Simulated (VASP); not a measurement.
Set up this calculation in VASP 6.6.1, as the native input.

```yaml
Task: single point
Functional: r2SCAN
Potentials_or_basis: VASP PAW PBE potentials, release 64 (Ge_d, Si)
Cutoff: 520 eV
k_mesh: 6 × 6 × 6
Occupations: fermi-dirac, width 0.1 eV
Spin: no spin polarisation
Dipole_correction: no
Further_INCAR_settings: ALGO = Normal; EDIFF = 1e-06; NBANDS = 76
```

SiGe2:

```xyz
12
Lattice="5.7293 0.0000 0.0000 0.0000 5.7293 0.0000 0.0000 0.0000 5.7293" Properties=species:S:1:pos:R:3 pbc="T T T"
Ge    2.2371    2.2371    2.2371
Ge    0.6275    3.4922    5.1017
Ge    5.1017    0.6275    3.4922
Ge    3.4922    5.1017    0.6275
Ge    3.4922    3.4922    3.4922
Ge    5.1017    2.2371    0.6275
Ge    0.6275    5.1017    2.2371
Ge    2.2371    0.6275    5.1017
Si    0.0000    0.0000    0.0000
Si    2.8646    0.0000    2.8646
Si    2.8646    2.8646    0.0000
Si    0.0000    2.8646    2.8646
```

These files were run (other wordings do the same):

POSCAR

```
SiGe2
1.0
    5.7292750000      0.0000000000      0.0000000000
    0.0000000000      5.7292750000      0.0000000000
    0.0000000000      0.0000000000      5.7292750000
Ge Si
8 4
Direct
    0.3904700000      0.3904700000      0.3904700000
    0.1095300000      0.6095300000      0.8904700000
    0.8904700000      0.1095300000      0.6095300000
    0.6095300000      0.8904700000      0.1095300000
    0.6095300000      0.6095300000      0.6095300000
    0.8904700000      0.3904700000      0.1095300000
    0.1095300000      0.8904700000      0.3904700000
    0.3904700000      0.1095300000      0.8904700000
    0.0000000000      0.0000000000      0.0000000000
    0.5000000000      0.0000000000      0.5000000000
    0.5000000000      0.5000000000      0.0000000000
    0.0000000000      0.5000000000      0.5000000000
```

INCAR.step1

```
  ALGO = Normal
  EDIFF = 1E-4
  ENCUT = 520
  GGA = PE
  ISMEAR = -1
  LASPH = True
  LCHARG = False
  LREAL = False
  LWAVE = True
  NBANDS = 76
  NELM = 80
  PREC = Accurate
  SIGMA = 0.1
```

INCAR.step2

```
  ALGO = Normal
  EDIFF = 1E-6
  ENCUT = 520
  ISIF = 2
  ISMEAR = -1
  ISTART = 1
  LASPH = True
  LCHARG = True
  LELF = True
  LMIXTAU = True
  LREAL = False
  LVHAR = True
  LWAVE = False
  METAGGA = R2SCAN
  NBANDS = 76
  NELM = 80
  PREC = Accurate
  SIGMA = 0.1
```

KPOINTS

```
k-points
0
Gamma
  6 6 6
```

Potentials or basis: VASP PAW PBE potentials, release 64 (Ge_d, Si).

The run is started by

```bash
$ cat potpaw_PBE.64/Ge_d/POTCAR potpaw_PBE.64/Si/POTCAR > POTCAR
$ cp INCAR.step1 INCAR
$ mpirun -np 1 vasp_std > vasp.out
$ cp INCAR.step2 INCAR
$ mpirun -np 1 vasp_std > vasp.out
```

Results of the run:

```
Pressure               : 27.5 GPa
Largest force          : 3.127 eV/Å
Band gap on the k mesh : zero (bands 64 and 65 overlap by 1.29 eV)
```

Caveat: the cell stands under pressure; the PAW data sets were made with another functional, which shifts forces and pressure a little.

It took 11 min on 1 thread of Intel(R) Xeon(R) 6975P-C (Granite Rapids) (shared host), peak memory 0.49 GiB.
